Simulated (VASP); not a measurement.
# Al5Cl (F-43m) in VASP: a series of runs

Runs on Al5Cl. Level: PBE. Tasks: relaxation of cell and atoms, single point.

Program: VASP 6.6.1. These are calculated values, not measurements. Logs are shortened: lines on timing, memory, paths and dates and some standing lists are left out, and cuts for length are marked.

## Step 1: The cell of the first run

The structure is cubic, space group F-43m (No. 216). Conventional cell: a = 7.367 Å, b = 7.367 Å, c = 7.367 Å, α = 90.00°, β = 90.00°, γ = 90.00°. Al (site symmetry 3m) has 9 Al at 2.59 to 3.05 Å and 3 Cl at 3.06 Å within 3.4 Å. Within 4.0 Å of Al (site symmetry -43m) lie 12 Al at 3.05 Å and 4 Cl at 3.19 Å. Cl (site symmetry -43m) has 16 Al at 3.06 to 3.19 Å within 4.0 Å.

The cell was generated, and may not be a known phase.

## Step 2: Relaxation of cell and atoms, PBE

Contents of INCAR:

```
SYSTEM = Al5Cl
  ALGO = Normal
  EDIFF = 1E-7
  EDIFFG = -0.04
  ENCUT = 500
  GGA = PE
  GGA_COMPAT = .FALSE.
  IBRION = 2
  ISIF = 3
  ISMEAR = 0
  LASPH = .TRUE.
  LCHARG = .FALSE.
  LREAL = .FALSE.
  LWAVE = .FALSE.
  NELM = 120
  NELMIN = 4
  NSW = 90
  PREC = Accurate
  SIGMA = 0.1
```

Contents of KPOINTS:

```
k-points
0
G
  4 4 4
  0 0 0
```

Contents of POSCAR:

```
Al5Cl
1.0
    0.0000000000      3.6836126600      3.6836126600
    3.6836126600      0.0000000000      3.6836126600
    3.6836126600      3.6836126600      0.0000000000
Al Cl
5 1
Direct
    0.3758018000      0.8725945900      0.3758018000
    0.3758018000      0.3758018000      0.3758018000
    0.7500000000      0.7500000000      0.7500000000
    0.8725945900      0.3758018000      0.3758018000
    0.3758018000      0.3758018000      0.8725945900
    0.0000000000      0.0000000000      0.0000000000
```

Potentials or basis: VASP PAW PBE potentials, release 64 (Al, Cl).

Started as:

```console
$ cat potpaw_PBE.64/Al/POTCAR potpaw_PBE.64/Cl/POTCAR > POTCAR
$ mpirun -np 1 vasp_std > vasp.out
```

OUTCAR:

```text
SYSTEM = Al5Cl
   EDIFF = 1E-7
   EDIFFG = -0.04
   ENCUT = 500
   GGA = PE
   IBRION = 2
   ISIF = 3
   ISMEAR = 0
   LASPH = .TRUE.
   LREAL = .FALSE.
   NELM = 120
   NELMIN = 4
   NSW = 90
   PREC = Accurate

 ion  position               nearest neighbor table
   1  0.376  0.873  0.376-   2 2.59   4 2.59   5 2.59   5 2.62   2 2.62   4 2.62   3 3.05   3 3.05
                             3 3.05
   2  0.376  0.376  0.376-   1 2.59   4 2.59   5 2.59   5 2.62   1 2.62   4 2.62   3 3.05   3 3.05
                             3 3.05
   3  0.750  0.750  0.750-   1 3.05   4 3.05   1 3.05   4 3.05   5 3.05   5 3.05   2 3.05   2 3.05
                             2 3.05   1 3.05   4 3.05   5 3.05
   4  0.873  0.376  0.376-   1 2.59   2 2.59   5 2.59   2 2.62   5 2.62   1 2.62   3 3.05   3 3.05
                             3 3.05
   5  0.376  0.376  0.873-   1 2.59   2 2.59   4 2.59   2 2.62   1 2.62   4 2.62   3 3.05   3 3.05
                             3 3.05
   6  0.000  0.000  0.000-

  LATTYP: Found a face centered cubic cell.
 ALAT       =     7.3672253200

  Lattice vectors:

 A1 = (   0.0000000000,   3.6836126600,   3.6836126600)
 A2 = (   3.6836126600,   0.0000000000,   3.6836126600)
 A3 = (   3.6836126600,   3.6836126600,   0.0000000000)

Analysis of symmetry for initial positions (statically):
=====================================================================
 Subroutine PRICEL returns:
 Original cell was already a primitive cell.

 Routine SETGRP: Setting up the symmetry group for a
 face centered cubic supercell.

 Subroutine GETGRP returns: Found 24 space group operations
 (whereof 24 operations were pure point group operations)
 out of a pool of 48 trial point group operations.

The static configuration has the point symmetry T_d .

Analysis of symmetry for dynamics (positions and initial velocities):
=====================================================================
 Subroutine PRICEL returns:
 Original cell was already a primitive cell.

 Routine SETGRP: Setting up the symmetry group for a
 face centered cubic supercell.

 Subroutine GETGRP returns: Found 24 space group operations
 (whereof 24 operations were pure point group operations)
 out of a pool of 48 trial point group operations.

The dynamic configuration has the point symmetry T_d .

 Subroutine INISYM returns: Found 24 space group operations
 (whereof 24 operations are pure point group operations),
 and found     1 'primitive' translations

----------------------------------------------------------------------------------------

                                     Primitive cell

  volume of cell :      99.9659

  direct lattice vectors                    reciprocal lattice vectors
     0.000000000  3.683612660  3.683612660    -0.135736313  0.135736313  0.135736313
     3.683612660  0.000000000  3.683612660     0.135736313 -0.135736313  0.135736313
     3.683612660  3.683612660  0.000000000     0.135736313  0.135736313 -0.135736313

  length of vectors
     5.209414982  5.209414982  5.209414982     0.235102190  0.235102190  0.235102190

  position of ions in fractional coordinates (direct lattice)
     0.375801800  0.872594590  0.375801800
     0.375801800  0.375801800  0.375801800
     0.750000000  0.750000000  0.750000000
     0.872594590  0.375801800  0.375801800
     0.375801800  0.375801800  0.872594590
     0.000000000  0.000000000  0.000000000

  ion indices of the primitive-cell ions
   primitive index   ion index
                 1           1
                 2           2
                 3           3
                 4           4
                 5           5
                 6           6

----------------------------------------------------------------------------------------

 KPOINTS: k-points

Automatic generation of k-mesh.
 Grid dimensions read from file:
 generate k-points for:    4    4    4

 Generating k-lattice:

  Cartesian coordinates                     Fractional coordinates (reciprocal lattice)
    -0.033934078  0.033934078  0.033934078     0.250000000  0.000000000  0.000000000
     0.033934078 -0.033934078  0.033934078     0.000000000  0.250000000  0.000000000
     0.033934078  0.033934078 -0.033934078     0.000000000  0.000000000  0.250000000

  Length of vectors
     0.058775548  0.058775548  0.058775548

  Shift w.r.t. Gamma in fractional coordinates (k-lattice)
     0.000000000  0.000000000  0.000000000

 Subroutine IBZKPT returns following result:
 ===========================================

 Found      8 irreducible k-points:

 Following reciprocal coordinates:
            Coordinates               Weight
  0.000000  0.000000  0.000000      1.000000
  0.250000  0.000000  0.000000      8.000000
  0.500000  0.000000  0.000000      4.000000
  0.250000  0.250000  0.000000      6.000000
  0.500000  0.250000  0.000000     24.000000
 -0.250000  0.250000  0.000000     12.000000
  0.500000  0.500000  0.000000      3.000000
 -0.250000  0.500000  0.250000      6.000000
   k-points           NKPTS =      8   k-points in BZ     NKDIM =      8   number of bands    NBANDS=     15
   number of dos      NEDOS =    301   number of ions     NIONS =      6
   total plane-waves  NPLWV =  64000
   dimension x,y,z NGX =    40 NGY =   40 NGZ =   40
   dimension x,y,z NGXF=    80 NGYF=   80 NGZF=   80
   ions per type =               5   1
   NGX,Y,Z   is equivalent  to a cutoff of  12.77, 12.77, 12.77 a.u.
   NGXF,Y,Z  is equivalent  to a cutoff of  25.53, 25.53, 25.53 a.u.
 SYSTEM =  Al5Cl
   PREC   = accura    normal or accurate (medium, high low for compatibility)
   ISTART =      0    job   : 0-new  1-cont  2-samecut
   ICHARG =      2    charge: 1-file 2-atom 10-const
   ISPIN  =      1    spin polarized calculation?
   LNONCOLLINEAR =      F non collinear calculations
   LSORBIT =      F    spin-orbit coupling
   LASPH  =      T    aspherical Exc in radial PAW
   ENCUT  =  500.0 eV  36.75 Ry    6.06 a.u.   9.50  9.50  9.50*2*pi/ulx,y,z
   NELM   =    120;   NELMIN=  4; NELMDL= -5     # of ELM steps
   EDIFF  = 0.1E-06   stopping-criterion for ELM
   LREAL  =      F    real-space projection
   EDIFFG = -.4E-01   stopping-criterion for IOM
   NSW    =     90    number of steps for IOM
   IBRION =      2    ionic relax: 0-MD 1-quasi-New 2-CG
   NFREE  =      1    steps in history (QN), initial steepest desc. (CG)
   ISIF   =      3    stress and relaxation
   ISYM   =      2    0-nonsym 1-usesym 2-fastsym
   POTIM  = 0.5000    time-step for ionic-motion
   TEBEG  =    0.0;   TEEND  =   0.0 temperature during run
   PSTRESS=    0.0 pullay stress
   NELECT =      22.0000    total number of electrons
   NUPDOWN=      -1.0000    fix difference up-down
   EMIN   =  10.00;   EMAX   =-10.00  energy-range for DOS
   EFERMI =   0.00;   METHOD = LEGACY
   ISMEAR =     0;   SIGMA  =   0.10  broadening in eV -4-tet -1-fermi 0-gaus
   EFERMI_NEDOS =   21; number of points for ismear=-14 and -15
   IALGO  =     38    algorithm
   IMIX   =      4    mixing-type and parameters
     AMIX     =   0.40;   BMIX     =  1.00
     AMIX_MAG =   1.60;   BMIX_MAG =  1.00
  volume/ion in A,a.u.               =      16.66       112.43
  Fermi-wavevector in a.u.,A,eV,Ry     =   0.988398  1.867801 13.291942  0.976930
  Thomas-Fermi vector in A             =   2.119922
   LORBIT       =      0    0 simple, 1 ext, 2 COOP (PROOUT), +10 PAW based schemes
   GGA     = PE    functional components
   LHFCALC =     F    Hartree Fock is set to
   AEXX    =    0.0000 exact exchange contribution
   IVDW    =     0    specifies the selected vdW correction
   LEPSILON=     F    determine dielectric tensor
   LRPA    =     F    only Hartree local field effects (RPA)
 conjugate gradient relaxation of ions
 non-spin polarized calculation
 Gauss-broadening in eV      SIGMA  =   0.10
  energy-cutoff  :      500.00
  volume of cell :       99.97
 maximum number of plane-waves:      2637
 NGX is ok and might be reduce to    40
   NGX = 19   NGY = 19   NGZ = 19

--------------------------------------- Ionic step        1  -------------------------------------------

 number of electron      22.0000002 magnetization

 Free energy of the ion-electron system (eV)
  ---------------------------------------------------
  ext. energy  EPLUGINS =         0.00000000
  ---------------------------------------------------
  free energy    TOTEN  =       -18.82105575 eV

  energy without entropy =      -18.79297361  energy(sigma->0) =      -18.80701468

 E-fermi :   7.8812     XC(G=0): -10.2116

 val. band max:        7.6059568325   @ k =   0.5000   0.0000   0.0000
 cond. band min:       7.9068150457   @ k =   0.5000   0.2500   0.0000
 fundamental gap:      0.3008582132
 Fermi energy:         7.8812211930

 k-point     1 :       0.0000    0.0000    0.0000
  band No.  band energies     occupation
      1      -8.8400      2.00000
      2      -1.9973      2.00000
      3       2.1632      2.00000
      4       2.1632      2.00000
      5       2.1632      2.00000
      6       3.2580      2.00000
      7       5.0047      2.00000
      8       5.0047      2.00000
      9       5.0047      2.00000
     10       5.6476      2.00000
     11       6.2460      2.00000
     12       6.2460      2.00000
     13       6.2460      2.00000
     14       7.4748      2.00000
     15       7.4748      2.00000
[... 281 lines left out ...]
  energy  without entropy=      -19.3291241344  energy(sigma->0) =      -19.34550399

--------------------------------------- Ionic step        5  -------------------------------------------

 number of electron      22.0000001 magnetization

 Free energy of the ion-electron system (eV)
  ---------------------------------------------------
  ext. energy  EPLUGINS =         0.00000000
  ---------------------------------------------------
  free energy    TOTEN  =       -19.36239062 eV

  energy without entropy =      -19.32961411  energy(sigma->0) =      -19.34600236

 E-fermi :   6.1845     XC(G=0):  -9.6027

 val. band max:        6.0734709769   @ k =   0.0000   0.0000   0.0000
 cond. band min:       6.2245420909   @ k =   0.5000   0.2500   0.0000
 fundamental gap:      0.1510711139
 Fermi energy:         6.1845471144

 k-point     1 :       0.0000    0.0000    0.0000
  band No.  band energies     occupation
      1      -9.7357      2.00000
      2      -2.9541      2.00000
      3       1.3181      2.00000
      4       1.3181      2.00000
      5       1.3181      2.00000
      6       2.0142      2.00000
      7       3.6854      2.00000
      8       3.6854      2.00000
      9       3.6854      2.00000
     10       3.8576      2.00000
     11       4.5752      2.00000
     12       4.5752      2.00000
     13       4.5752      2.00000
     14       6.0735      1.88378
     15       6.0735      1.88378
[... 157 lines left out ...]
  FREE ENERGIE OF THE ION-ELECTRON SYSTEM (eV)
  ---------------------------------------------------
  free  energy   TOTEN  =       -19.3623906212 eV

  energy  without entropy=      -19.3296141073  energy(sigma->0) =      -19.34600236

 reached required accuracy - stopping structural energy minimisation
```

It took 67 s on 1 thread of Intel Xeon (Emerald Rapids), shared host; peak memory 0.23 GiB.

What came out:

```yaml
Free_energy: -19.3624 eV
Relaxed_volume: 19.55 Å³/atom
Relaxed_cell: a = 5.495 Å, b = 5.495 Å, c = 5.495 Å, α = 60.00°, β = 60.00°, γ = 60.00°
Space_group_after_relaxing_to_0.1_Å: F-43m (No. 216)
Energy_gained_by_relaxing: 90.2 meV/atom
Ionic_steps: 5
Pressure_after_relaxing: 0.0 GPa
Largest_force_after_relaxing: 0.018 eV/Å
```

Forces in eV/Å, atoms in the order of the input:
```
Al  -0.010  0.010 -0.010
Al   0.010  0.010  0.010
Al   0.000  0.000  0.000
Al   0.010 -0.010 -0.010
Al  -0.010 -0.010  0.010
Cl   0.000  0.000  0.000
```

Step by step:
```csv
step,energy change (eV),largest force (eV/Å),pressure (GPa),volume (Å³)
1,0.0000,0.2258,11.52,99.97
2,-0.5393,0.0670,-0.44,118.32
3,-0.5409,0.0557,0.05,117.15
4,-0.5408,0.0592,-0.10,117.51
5,-0.5413,0.0177,-0.01,117.30
```

Final structure:
```cif
data_structure
_symmetry_space_group_name_H-M 'P 1'
_symmetry_Int_Tables_number 1
_cell_length_a 5.4947
_cell_length_b 5.4947
_cell_length_c 5.4947
_cell_angle_alpha 60.000
_cell_angle_beta 60.000
_cell_angle_gamma 60.000
_cell_volume 117.30
loop_
_atom_site_label
_atom_site_type_symbol
_atom_site_fract_x
_atom_site_fract_y
_atom_site_fract_z
_atom_site_occupancy
Al1 Al 0.37519 0.87442 0.37519 1
Al2 Al 0.37519 0.37519 0.37519 1
Al3 Al 0.75000 0.75000 0.75000 1
Al4 Al 0.87442 0.37519 0.37519 1
Al5 Al 0.37519 0.37519 0.87442 1
Cl1 Cl 0.00000 0.00000 0.00000 1
```

Levels at points of the mesh, in eV from the Fermi level:
```csv
k point,band 7,band 8,band 9,band 10,band 11,band 12,band 13,band 14,band 15
"(0.00, 0.00, 0.00)",-2.50,-2.50,-2.50,-2.33,-1.61,-1.61,-1.61,-0.11,-0.11
"(0.50, 0.00, 0.00)",-3.32,-3.32,-2.90,-0.51,-0.51,-0.50,1.50,1.50,1.95
"(0.50, 0.50, 0.00)",-2.78,-2.02,-2.02,-1.66,1.42,1.81,1.81,2.05,2.24
```

Caveat: the k points lie up to 0.35 Å⁻¹ apart in the final cell; the volume moved by over 15 % at a fixed basis, so the end points are rough; the highest band is partly filled, so the run has too few bands.

## Step 3: Single point, PBE

This run uses another cell than the first one, of 19.55 Å³/atom.

Contents of INCAR:

```
PREC = Accurate ; ENCUT = 500
EDIFF = 1E-6 ; ISMEAR = 0
SIGMA = 0.1 ; LREAL = F
LASPH = T ; NELM = 120
ALGO = Normal ; ISIF = 2
LWAVE = F ; LCHARG = F
GGA = PE ; NBANDS = 20
GGA_COMPAT = F
```

Contents of KPOINTS:

```
regular mesh
0
Gamma
  4 4 4
```

Contents of POSCAR:

```
Al5Cl
1.0
    0.0000000000      3.8853963337      3.8853963337
    3.8853963337      0.0000000000      3.8853963337
    3.8853963337      3.8853963337      0.0000000000
Al Cl
5 1
Direct
    0.3752933141      0.8741200578      0.3752933141
    0.3752933141      0.3752933141      0.3752933141
    0.7500000000      0.7500000000      0.7500000000
    0.8741200578      0.3752933141      0.3752933141
    0.3752933141      0.3752933141      0.8741200578
    0.0000000000      0.0000000000      0.0000000000
```

Potentials or basis: VASP PAW PBE potentials, release 64 (Al, Cl).

Started as:

```console
$ cat potpaw_PBE.64/Al/POTCAR potpaw_PBE.64/Cl/POTCAR > POTCAR
$ mpirun -np 1 vasp_std > vasp.out
```

OUTCAR:

```text
PREC = Accurate
   ENCUT = 500
   EDIFF = 1E-6
   ISMEAR = 0
   LREAL = F
   LASPH = T
   NELM = 120
   ISIF = 2
   GGA = PE

 ion  position               nearest neighbor table
   1  0.375  0.874  0.375-   2 2.74   4 2.74   5 2.74   5 2.75   2 2.75   4 2.75   3 3.22   3 3.22
                             3 3.22
   2  0.375  0.375  0.375-   1 2.74   4 2.74   5 2.74   5 2.75   1 2.75   4 2.75   3 3.22   3 3.22
                             3 3.22
   3  0.750  0.750  0.750-   5 3.22   4 3.22   1 3.22   2 3.22   2 3.22   2 3.22   1 3.22   4 3.22
                             4 3.22   5 3.22   1 3.22   5 3.22
   4  0.874  0.375  0.375-   1 2.74   2 2.74   5 2.74   2 2.75   5 2.75   1 2.75   3 3.22   3 3.22
                             3 3.22
   5  0.375  0.375  0.874-   1 2.74   2 2.74   4 2.74   2 2.75   1 2.75   4 2.75   3 3.22   3 3.22
                             3 3.22
   6  0.000  0.000  0.000-

  LATTYP: Found a face centered cubic cell.
 ALAT       =     7.7707926674

  Lattice vectors:

 A1 = (   0.0000000000,   3.8853963337,   3.8853963337)
 A2 = (   3.8853963337,   0.0000000000,   3.8853963337)
 A3 = (   3.8853963337,   3.8853963337,   0.0000000000)

[... 168 lines left out ...]
 cond. band min:       6.2257096236   @ k =   0.5000   0.2500   0.0000
 fundamental gap:      0.1527711725
 Fermi energy:         6.1845673362

 k-point     1 :       0.0000    0.0000    0.0000
  band No.  band energies     occupation
      1      -9.7356      2.00000
      2      -2.9557      2.00000
      3       1.3176      2.00000
      4       1.3176      2.00000
      5       1.3176      2.00000
      6       2.0183      2.00000
[... 173 lines left out ...]
     19      11.7115      0.00000
     20      11.8822      0.00000

------------------------ aborting loop because EDIFF is reached ----------------------------------------

  FORCE on cell =-STRESS in cart. coord.  units (eV):
  Direction    XX          YY          ZZ          XY          YZ          ZX
  --------------------------------------------------------------------------------------
  -------------------------------------------------------------------------------------
  Total       -0.0052899     -0.0052899     -0.0052899      0.0000000      0.0000000      0.0000000
  in kB       -0.0722468     -0.0722468     -0.0722468      0.0000000      0.0000000      0.0000000
  external PRESSURE =      -0.0722468 kB  Pullay stress =       0.0000000 kB

 VOLUME and BASIS-vectors are now :
 -----------------------------------------------------------------------------
  energy-cutoff  :      500.00
  volume of cell :      117.31
      direct lattice vectors                 reciprocal lattice vectors
     0.000000000  3.885396334  3.885396334    -0.128687001  0.128687001  0.128687001
     3.885396334  0.000000000  3.885396334     0.128687001 -0.128687001  0.128687001
     3.885396334  3.885396334  0.000000000     0.128687001  0.128687001 -0.128687001

 POSITION                                       TOTAL-FORCE (eV/Angst)
 -----------------------------------------------------------------------------------
      4.85447      2.91633      4.85447         0.001248     -0.001248      0.001248
      2.91633      2.91633      2.91633        -0.001248     -0.001248     -0.001248
      5.82809      5.82809      5.82809        -0.000000     -0.000000     -0.000000
      2.91633      4.85447      4.85447        -0.001248      0.001248      0.001248
      4.85447      4.85447      2.91633         0.001248      0.001248     -0.001248
      0.00000      0.00000      0.00000        -0.000000     -0.000000     -0.000000
 -----------------------------------------------------------------------------------
    total drift:                               -0.000000     -0.000000     -0.000000

  FREE ENERGIE OF THE ION-ELECTRON SYSTEM (eV)
  ---------------------------------------------------
  free  energy   TOTEN  =       -19.3662575728 eV

  energy  without entropy=      -19.3334309238  energy(sigma->0) =      -19.34984425
```

stdout:

```text
POSCAR found type information on POSCAR AlCl
 POSCAR found :  2 types and       6 ions
 scaLAPACK will be used
 LDA part: xc-table for (Slater+PW92), standard interpolation
 POSCAR, INCAR and KPOINTS ok, starting setup
 FFT: planning ... GRIDC
 FFT: planning ... GRID_SOFT
 FFT: planning ... GRID
 WAVECAR not read
 entering main loop
```

It took 16 s on 1 thread of Intel Xeon 8481C, shared host; peak memory 0.23 GiB.

What came out:

| Property | Result |
| --- | --- |
| Free energy | -19.3663 eV |
| Pressure | 0.0 GPa |
| Band gap on the k mesh | zero (bands 11 and 12 overlap by 3.04 eV) |

Forces on the atoms (eV/Å):
```
Al   0.001 -0.001  0.001
Al  -0.001 -0.001 -0.001
Al   0.000  0.000  0.000
Al  -0.001  0.001  0.001
Al   0.001  0.001 -0.001
Cl   0.000  0.000  0.000
```

The gap in the log of VASP goes by the Fermi energy; the results here count the filled bands.